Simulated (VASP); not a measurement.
# WS2 (Cm) in VASP: single point with PBE+D3(BJ)

Aim: the single point of WS2 with PBE+D3(BJ).

All numbers are computed with VASP 6.6.1; they aren't measurements. Logs are shortened: lines on timing, memory, paths and dates and some standing lists are left out, and cuts for length are marked.

## Step 1: The cell of the first run

The structure is monoclinic, space group Cm (No. 8). Conventional cell: a = 5.463 Å, b = 3.154 Å, c = 12.140 Å, α = 90.00°, β = 90.00°, γ = 90.00°. Within 3.2 Å of W (site symmetry m) lie 6 S at 2.41 Å and 6 W at 3.15 Å. Within 3.2 Å of W (site symmetry m) lie 6 S at 2.41 to 2.83 Å and 6 W at 3.15 Å. S (site symmetry m) has 3 W at 2.52 to 2.83 Å and 10 S at 3.12 to 3.46 Å within 3.5 Å. S (site symmetry m) has 3 W at 2.41 Å and 7 S at 3.15 Å within 3.2 Å. S (site symmetry m) has 3 W at 2.41 Å and 6 S at 3.15 Å within 3.2 Å. S (site symmetry m) has 3 W at 2.41 Å and 9 S at 3.12 to 3.15 Å within 3.2 Å.

## Step 2: Single point, PBE+D3(BJ) (atom 3 (S) moved by (-0.300, -0.300) A along y and z)

INCAR

```
  PREC = Accurate
  ENCUT = 520
  EDIFF = 1E-6
  ISMEAR = 0
  SIGMA = 0.05
  LREAL = False
  LASPH = True
  NELM = 100
  ALGO = Normal
  ISIF = 2
  LWAVE = False
  LCHARG = False
  GGA = PE
  IVDW = 12
  NBANDS = 35
```

KPOINTS

```
Automatic mesh
0
Gamma
  12 12 4
```

POSCAR

```
WS2
1.0
    3.1542061832      0.0000000000      0.0000000000
   -1.5771030916      2.7316226834      0.0000000000
    0.0000000000      0.0000000000     12.1399091344
W S
2 4
Direct
    0.3333333333      0.6666666667      0.2500000000
    0.6666666667      0.3333333333      0.7500000000
    0.2784209178      0.5568418355      0.5955755389
    0.6666666667      0.3333333333      0.1202874207
    0.3333333333      0.6666666667      0.8797125793
    0.6666666667      0.3333333333      0.3797125793
```

Potentials or basis: VASP PAW PBE potentials, release 64 (W_sv, S).

On the command line:

```
$ cat potpaw_PBE.64/W_sv/POTCAR potpaw_PBE.64/S/POTCAR > POTCAR
$ mpirun -np 1 vasp_std > vasp.out
```

OUTCAR:

```text
PREC = Accurate
   ENCUT = 520
   EDIFF = 1E-6
   ISMEAR = 0
   LREAL = False
   LASPH = True
   NELM = 100
   ISIF = 2
   GGA = PE
   IVDW = 12
 IVDW          = 12

 ion  position               nearest neighbor table
   1  0.333  0.667  0.250-   4 2.41   6 2.41   4 2.41   6 2.41   4 2.41   6 2.41
   2  0.667  0.333  0.750-   5 2.41   5 2.41   5 2.41   3 2.52   3 2.52   3 2.83
   3  0.278  0.557  0.596-   2 2.52   2 2.52   2 2.83
   4  0.667  0.333  0.120-   1 2.41   1 2.41   1 2.41
   5  0.333  0.667  0.880-   2 2.41   2 2.41   2 2.41
   6  0.667  0.333  0.380-   1 2.41   1 2.41   1 2.41

  LATTYP: Found a hexagonal cell.
 ALAT       =     3.1542061832
 C/A-ratio  =     3.8488001194

  Lattice vectors:

 A1 = (   3.1542061832,   0.0000000000,   0.0000000000)
 A2 = (  -1.5771030916,   2.7316226834,   0.0000000000)
 A3 = (   0.0000000000,   0.0000000000,  12.1399091344)

Analysis of symmetry for initial positions (statically):
=====================================================================
 Subroutine PRICEL returns:
 Original cell was already a primitive cell.

 Routine SETGRP: Setting up the symmetry group for a
 hexagonal supercell.

 Subroutine GETGRP returns: Found  2 space group operations
 (whereof  2 operations were pure point group operations)
 out of a pool of 24 trial point group operations.

The static configuration has the point symmetry C_1h.

Analysis of symmetry for dynamics (positions and initial velocities):
=====================================================================
 Subroutine PRICEL returns:
 Original cell was already a primitive cell.

 Routine SETGRP: Setting up the symmetry group for a
 hexagonal supercell.

 Subroutine GETGRP returns: Found  2 space group operations
 (whereof  2 operations were pure point group operations)
 out of a pool of 24 trial point group operations.

The dynamic configuration has the point symmetry C_1h.

 Subroutine INISYM returns: Found  2 space group operations
 (whereof  2 operations are pure point group operations),
 and found     1 'primitive' translations

----------------------------------------------------------------------------------------

                                     Primitive cell

  volume of cell :     104.5987

  direct lattice vectors                    reciprocal lattice vectors
     3.154206183  0.000000000  0.000000000     0.317036979  0.183041385  0.000000000
    -1.577103092  2.731622683  0.000000000     0.000000000  0.366082771  0.000000000
     0.000000000  0.000000000 12.139909134     0.000000000  0.000000000  0.082372939

  length of vectors
     3.154206183  3.154206183 12.139909134     0.366082771  0.366082771  0.082372939

  position of ions in fractional coordinates (direct lattice)
     0.333333333  0.666666667  0.250000000
     0.666666667  0.333333333  0.750000000
     0.278420918  0.556841836  0.595575539
     0.666666667  0.333333333  0.120287421
     0.333333333  0.666666667  0.879712579
     0.666666667  0.333333333  0.379712579

  ion indices of the primitive-cell ions
   primitive index   ion index
                 1           1
                 2           2
                 3           3
                 4           4
                 5           5
                 6           6

----------------------------------------------------------------------------------------

 KPOINTS: Automatic mesh

Automatic generation of k-mesh.
 Grid dimensions read from file:
 generate k-points for:   12   12    4

 Generating k-lattice:

  Cartesian coordinates                     Fractional coordinates (reciprocal lattice)
     0.026419748  0.015253449  0.000000000     0.083333333  0.000000000  0.000000000
     0.000000000  0.030506898  0.000000000     0.000000000  0.083333333  0.000000000
     0.000000000  0.000000000  0.020593235     0.000000000  0.000000000  0.250000000

  Length of vectors
     0.030506898  0.030506898  0.020593235

  Shift w.r.t. Gamma in fractional coordinates (k-lattice)
     0.000000000  0.000000000  0.000000000

 Subroutine IBZKPT returns following result:
 ===========================================

 Found    164 irreducible k-points:

 Following reciprocal coordinates:
            Coordinates               Weight
  0.000000  0.000000  0.000000      1.000000
  0.083333 -0.000000  0.000000      4.000000
  0.000000  0.083333  0.000000      2.000000
  0.166667 -0.000000  0.000000      4.000000
  0.000000  0.166667  0.000000      2.000000
  0.250000  0.000000  0.000000      4.000000
[... 16 lines left out ...]
 -0.083333  0.416667  0.000000      4.000000
 -0.416667  0.333333  0.000000      4.000000
 [... further k-points ...]
   k-points           NKPTS =    164   k-points in BZ     NKDIM =    164   number of bands    NBANDS=     35
   number of dos      NEDOS =    301   number of ions     NIONS =      6
   total plane-waves  NPLWV =  51840
   dimension x,y,z NGX =    24 NGY =   24 NGZ =   90
   dimension x,y,z NGXF=    48 NGYF=   48 NGZF=  180
   ions per type =               2   4
   NGX,Y,Z   is equivalent  to a cutoff of  12.65, 12.65, 12.32 a.u.
   NGXF,Y,Z  is equivalent  to a cutoff of  25.30, 25.30, 24.65 a.u.
 SYSTEM =  unknown system
   PREC   = accura    normal or accurate (medium, high low for compatibility)
   ISTART =      0    job   : 0-new  1-cont  2-samecut
   ICHARG =      2    charge: 1-file 2-atom 10-const
   ISPIN  =      1    spin polarized calculation?
   LNONCOLLINEAR =      F non collinear calculations
   LSORBIT =      F    spin-orbit coupling
   LASPH  =      T    aspherical Exc in radial PAW
   ENCUT  =  520.0 eV  38.22 Ry    6.18 a.u.   5.86  5.86 22.57*2*pi/ulx,y,z
   NELM   =    100;   NELMIN=  2; NELMDL= -5     # of ELM steps
   EDIFF  = 0.1E-05   stopping-criterion for ELM
   LREAL  =      F    real-space projection
   EDIFFG = 0.1E-04   stopping-criterion for IOM
   NSW    =      0    number of steps for IOM
   IBRION =     -1    ionic relax: 0-MD 1-quasi-New 2-CG
   NFREE  =      0    steps in history (QN), initial steepest desc. (CG)
   ISIF   =      2    stress and relaxation
   ISYM   =      2    0-nonsym 1-usesym 2-fastsym
   POTIM  = 0.5000    time-step for ionic-motion
   TEBEG  =    0.0;   TEEND  =   0.0 temperature during run
   PSTRESS=    0.0 pullay stress
   NELECT =      52.0000    total number of electrons
   NUPDOWN=      -1.0000    fix difference up-down
   EMIN   =  10.00;   EMAX   =-10.00  energy-range for DOS
   EFERMI =   0.00;   METHOD = LEGACY
   ISMEAR =     0;   SIGMA  =   0.05  broadening in eV -4-tet -1-fermi 0-gaus
   EFERMI_NEDOS =   21; number of points for ismear=-14 and -15
   IALGO  =     38    algorithm
   IMIX   =      4    mixing-type and parameters
     AMIX     =   0.40;   BMIX     =  1.00
     AMIX_MAG =   1.60;   BMIX_MAG =  1.00
  volume/ion in A,a.u.               =      17.43       117.64
  Fermi-wavevector in a.u.,A,eV,Ry     =   1.296882  2.450752 22.883686  1.681903
  Thomas-Fermi vector in A             =   2.428310
   LORBIT       =      0    0 simple, 1 ext, 2 COOP (PROOUT), +10 PAW based schemes
   GGA     = PE    functional components
   LHFCALC =     F    Hartree Fock is set to
   AEXX    =    0.0000 exact exchange contribution
   IVDW    =    12    specifies the selected vdW correction
   LEPSILON=     F    determine dielectric tensor
   LRPA    =     F    only Hartree local field effects (RPA)
 non-spin polarized calculation
 Gauss-broadening in eV      SIGMA  =   0.05
  energy-cutoff  :      520.00
  volume of cell :      104.60
 maximum number of plane-waves:      2841
   NGX = 11   NGY = 11   NGZ = 45

 number of electron      51.9999998 magnetization

 Free energy of the ion-electron system (eV)
  ---------------------------------------------------
  ext. energy  EPLUGINS =         0.00000000
  ---------------------------------------------------
  free energy    TOTEN  =       -46.31696690 eV

  energy without entropy =      -46.31696690  energy(sigma->0) =      -46.31696690

 E-fermi :   7.8678     XC(G=0): -11.1611

 val. band max:        7.6434523441   @ k =   0.0000   0.0000   0.0000
 cond. band min:       8.2177105287   @ k =   0.1667   0.1667   0.0000
 fundamental gap:      0.5742581846
 Fermi energy:         7.8678208180

 k-point     1 :       0.0000    0.0000    0.0000
  band No.  band energies     occupation
      1     -66.9732      2.00000
      2     -66.9695      2.00000
      3     -31.2276      2.00000
      4     -31.1972      2.00000
      5     -31.0501      2.00000
      6     -31.0501      2.00000
[... 27 lines left out ...]
     34      10.5844      0.00000
     35      12.4555      0.00000

 k-point     2 :       0.0833   -0.0000    0.0000
  band No.  band energies     occupation
      1     -66.9720      2.00000
      2     -66.9683      2.00000
      3     -31.2231      2.00000
      4     -31.1935      2.00000
      5     -31.0752      2.00000
      6     -31.0559      2.00000
[... 27 lines left out ...]
     34      10.6089      0.00000
     35      12.9680      0.00000

 k-point     3 :       0.0000    0.0833    0.0000
  band No.  band energies     occupation
      1     -66.9720      2.00000
      2     -66.9683      2.00000
      3     -31.2231      2.00000
      4     -31.1940      2.00000
      5     -31.0751      2.00000
      6     -31.0559      2.00000
[... 27 lines left out ...]
     34      10.7229      0.00000
     35      12.9686      0.00000
[... 723 lines left out ...]
 k-point    23 :      -0.0833    0.4167    0.0000
  band No.  band energies     occupation
      1     -66.9574      2.00000
      2     -66.9529      2.00000
      3     -31.3578      2.00000
      4     -31.2770      2.00000
      5     -31.1684      2.00000
      6     -31.1372      2.00000
[... 27 lines left out ...]
     34      11.9313      0.00000
     35      12.9843      0.00000

 k-point    24 :      -0.4167    0.3333    0.0000
  band No.  band energies     occupation
      1     -66.9573      2.00000
      2     -66.9529      2.00000
      3     -31.3578      2.00000
      4     -31.2698      2.00000
      5     -31.1684      2.00000
      6     -31.1481      2.00000
[... 27 lines left out ...]
     34      12.1350      0.00000
     35      12.8030      0.00000

 [... further k-points ...]

------------------------ aborting loop because EDIFF is reached ----------------------------------------

 Edisp (eV)   -2.61526

 E8    (eV) :    -1.0993

  FORCE on cell =-STRESS in cart. coord.  units (eV):
  Direction    XX          YY          ZZ          XY          YZ          ZX
  --------------------------------------------------------------------------------------
  -------------------------------------------------------------------------------------
  Total      -2.01766    -1.70882    -6.06589     0.00000    -1.85981     0.00000
  in kB     -30.90526   -26.17457   -92.91355     0.00000   -28.48738     0.00000
  external pressure =      -50.00 kB  Pullay stress =        0.00 kB

 VOLUME and BASIS-vectors are now :
 -----------------------------------------------------------------------------
  energy-cutoff  :      520.00
  volume of cell :      104.60
      direct lattice vectors                 reciprocal lattice vectors
     3.154206183  0.000000000  0.000000000     0.317036979  0.183041385  0.000000000
    -1.577103092  2.731622683  0.000000000     0.000000000  0.366082771  0.000000000
     0.000000000  0.000000000 12.139909134     0.000000000  0.000000000  0.082372939

 POSITION                                       TOTAL-FORCE (eV/Angst)
 -----------------------------------------------------------------------------------
     -0.00000      1.82108      3.03498        -0.000000     -0.024426     -0.022739
      1.57710      0.91054      9.10493         0.000000     -1.361192     -2.803200
      0.00000      1.52108      7.23023         0.000000      1.274917      3.405762
      1.57710      0.91054      1.46028        -0.000000      0.008272     -0.006059
     -0.00000      1.82108     10.67963        -0.000000      0.142889     -0.406418
      1.57710      0.91054      4.60968        -0.000000     -0.040459     -0.167347
 -----------------------------------------------------------------------------------
    total drift:                               -0.000000     -0.000092     -0.000067

  FREE ENERGIE OF THE ION-ELECTRON SYSTEM (eV)
  ---------------------------------------------------
  free  energy   TOTEN  =       -48.9322230217 eV

  energy  without entropy=      -48.9322230217  energy(sigma->0) =      -48.93222302
```

Wall time 6.8 min (1 thread of Intel Xeon Platinum 8259CL at 2.50GHz (Skylake/Cascade Lake), shared host); peak memory 0.56 GiB.

Results:

```
Free energy                : -48.9322 eV
Pressure                   : -5.0 GPa
Largest force              : 3.637 eV/Å
Band gap on the k mesh     : 0.57 eV (least direct gap 1.29 eV)
Dispersion energy per atom : -0.436 eV
```

Forces on the atoms (eV/Å):
```
W    0.000 -0.024 -0.023
W    0.000 -1.361 -2.803
S    0.000  1.275  3.406
S    0.000  0.008 -0.006
S    0.000  0.143 -0.406
S    0.000 -0.040 -0.167
```

Caveat: the cell differs from its parent crystal (atom 3 (S) moved by (-0.300, -0.300) A along y and z); the stress differs along the axes, from -9 to -3 GPa; spin-orbit coupling is left out, which moves the levels of the heavy elements; forces of over 1 eV/Å act on the atoms, so gaps and moduli don't describe the material at rest. A k mesh can miss the band edges.
